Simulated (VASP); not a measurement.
A run of VASP 6.6.1:

File INCAR:

```
SYSTEM = SiRu
PREC = Accurate
ENCUT = 500
EDIFF = 1E-6
ISMEAR = -1
SIGMA = 0.05
LREAL = .FALSE.
LASPH = .TRUE.
NELM = 120
ALGO = Normal
ISIF = 2
LWAVE = .FALSE.
LCHARG = .FALSE.
GGA = PE
NBANDS = 16
GGA_COMPAT = .FALSE.
```

File KPOINTS:

```
regular mesh
0
G
  9 9 9
  0 0 0
```

File POSCAR:

```
SiRu
1.0
    2.8767121567      0.0000000000      0.0000000000
    0.0000000000      2.8767121567      0.0000000000
    0.0000000000      0.0000000000      2.8767121567
Ru Si
1 1
Direct
    0.0000000000      0.0000000000      0.0000000000
    0.5000000000      0.5000000000      0.5000000000
```

Potentials or basis: VASP PAW PBE potentials, release 64 (Ru_pv, Si).

Launch:

```bash
$ cat potpaw_PBE.64/Ru_pv/POTCAR potpaw_PBE.64/Si/POTCAR > POTCAR
$ mpirun -np 1 vasp_std > vasp.out
```

Hardware: 1 thread of Intel(R) Xeon(R) 6975P-C (Granite Rapids), with other jobs on the host.

How long does it take, and how much memory?

Run time: 5.2 s on 1 thread of Intel(R) Xeon(R) 6975P-C (Granite Rapids) (shared host), peak memory 0.13 GiB. Counts: scf iterations 12, k points 35.
